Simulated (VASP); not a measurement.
Runs of VASP 6.6.1 on Al3Cu2. Symmetry: P-3m1, No. 164, trigonal system. The conventional cell has a = 4.092 Å, b = 4.092 Å, c = 4.993 Å, α = 90.00°, β = 90.00°, γ = 120.00°. Within 3.3 Å of Al (site symmetry -3m) lie 6 Cu at 2.49 Å and 6 Al at 2.94 Å. Within 3.2 Å of Al (site symmetry 3m) lie 5 Cu at 2.44 to 2.55 Å and 6 Al at 2.80 to 2.94 Å. Cu (site symmetry 3m) has 8 Al at 2.44 to 2.55 Å and 3 Cu at 2.85 Å within 3.2 Å. 

```tsv
k mesh	smearing	gap on the mesh (eV)	pressure (GPa)	largest force (eV/Å)
6 × 6 × 4	gaussian 0.2 eV	none	0.4	0.02
12 × 12 × 8	methfessel-paxton 0.02 eV	none	0.4	0.02
6 × 6 × 6	gaussian 0.1 eV	none	0.2	0.03
6 × 6 × 4	gaussian 0.1 eV	none	0.3	0.04
1 × 1 × 1	gaussian 0.1 eV	none	(a)	0.91
6 × 6 × 4	gaussian 0.05 eV	none	0.3	0.06
12 × 12 × 8	methfessel-paxton 0.05 eV	none	0.4	0.02
6 × 6 × 4	gaussian 0.01 eV	none	0.3	0.06
3 × 3 × 2	gaussian 0.1 eV	none	0.6	0.20
12 × 12 × 8	methfessel-paxton 0.01 eV	none	0.4	0.02
6 × 6 × 4	gaussian 0.4 eV	none	0.6	0.03
```

Alike in all rows: task single point; level r2SCAN; potentials or basis VASP PAW PBE potentials, release 64 (Al, Cu); no spin polarisation; cell as given; cutoff (eV) 520.

Q: Fill in the values left out.

A: (a) 8.9.

Caveats: some runs use coarse meshes; the PAW data sets were made with another functional, which shifts forces and pressure a little; so wide a smearing shifts energies and pressures (at least some runs).

A gap of «none» marks levels without a gap at the run's occupations.

Cost: 11 timed runs behind this (r2SCAN single point; inputs of 5 atoms) needed 15 s to 7.7 min of wall time each (median 2 min), on one MPI rank of AMD EPYC 9R45 (Zen 5) or Intel Xeon 6975P-C (Granite Rapids). Launch command of the longest: `mpirun -np 1 vasp_std > vasp.out`. The hosts were shared, so the times are rough.
